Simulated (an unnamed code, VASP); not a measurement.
## GaP in VASP and in the unnamed code

```xyz
2
Lattice="-0.0170 2.7092 2.7262 2.7092 -0.0170 2.7262 2.6922 2.6922 0.0000" Properties=species:S:1:pos:R:3 pbc="T T T"
Ga    0.0000    0.0000    0.0000
P     1.3461    1.3461    1.3631
```

Change from the starting cell: strained cell.

Alike in both runs: task relaxation of the atoms; functional PBEsol; k mesh 8 × 8 × 8; occupations gaussian, width 0.02 eV; no spin polarisation.

|  | VASP | unnamed code |
| --- | --- | --- |
| version | VASP 6.6.1 | unnamed code |
| potentials or method | VASP PAW PBE potentials, release 64 (Ga_d, P), cutoff 450 eV | scalar-relativistic, plane waves, PAW |
| valence electrons in the cell | 18 | 18 |

|  | VASP | unnamed code | unnamed code less VASP |
| --- | --- | --- | --- |
| gap on the k mesh at the Fermi level, each at its own relaxed structure (eV) | 1.41 | 1.41 | -0.003 |

VASP's potentials were made for PBE, not for PBEsol, and the unnamed code warns of the same on its side. The unnamed code's warnings: stress scf threshold loose.

Time and hardware:

- unnamed code: 4.2 s of wall time on 4 threads of an Intel Xeon Platinum 8488C (Sapphire Rapids), started by `dft run input.yaml --threads 4 --pin off --max-ram 10240MiB --backend cpu --events-out ev --progress --plain --runs-dir out`.

Each time is that of a single run on a shared host, so it is rough. The unnamed code's time covers its whole relaxation, of 4 steps. The unnamed code was a development build. These times show the scale of the cost.
